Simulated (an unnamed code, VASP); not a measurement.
One calculation of Al3Pd, two programs

```
Al Pd
1.0
     3.94691    0.00000    0.00000
     0.00000    3.94691    0.00000
     0.00000    0.00000    3.94691
Al Pd
3 1
Direct
  0.00000 0.50000 0.50000
  0.50000 0.00000 0.50000
  0.50000 0.50000 0.00000
  0.00000 0.00000 0.00000
```

Alike in both runs: task single point; functional PBE; k mesh 4 × 4 × 4; occupations gaussian, width 0.1 eV; no spin polarisation.

|  | VASP | unnamed code |
| --- | --- | --- |
| version | VASP 6.6.1 | unnamed code |
| potentials or method | VASP PAW PBE potentials, release 64 (Al, Pd) | scalar-relativistic, plane waves, PAW |
| plane-wave cutoff (eV) | 520 | 420 |
| valence electrons in the cell | 19 | 27 |

```csv
,VASP,unnamed code,unnamed code less VASP
gap on the k mesh at the Fermi level (eV),none,none,-
pressure (GPa),1.2,1.2,-0.03
```

A gap of «none» marks a metal or a gap that the smearing closes. The functional is the same, so the differences come from potentials, cutoffs and numerics. VASP's potentials hold 19 valence electrons a cell and the unnamed code's 27, so a difference there can come from the potentials and not from the codes.

The k mesh is coarse, so the values compare programs but aren't converged.

Cost of the runs:

|  | VASP | unnamed code |
| --- | --- | --- |
| wall time | not given | 0.78 s |
| run on | 1 core | 1 thread |
| processor | Intel Xeon 6975P-C (Granite Rapids) | Arm Neoverse V2 |
| launch command | `mpirun -np 1 vasp_std > vasp.out` | `dft run input.yaml --threads 1 --pin off --max-ram 2560MiB --backend cpu --events-out ev --progress --plain --runs-dir out` |

Each time is that of a single run on a shared host, so it is rough. A time includes anything else that the run computed. The unnamed code was a development build.
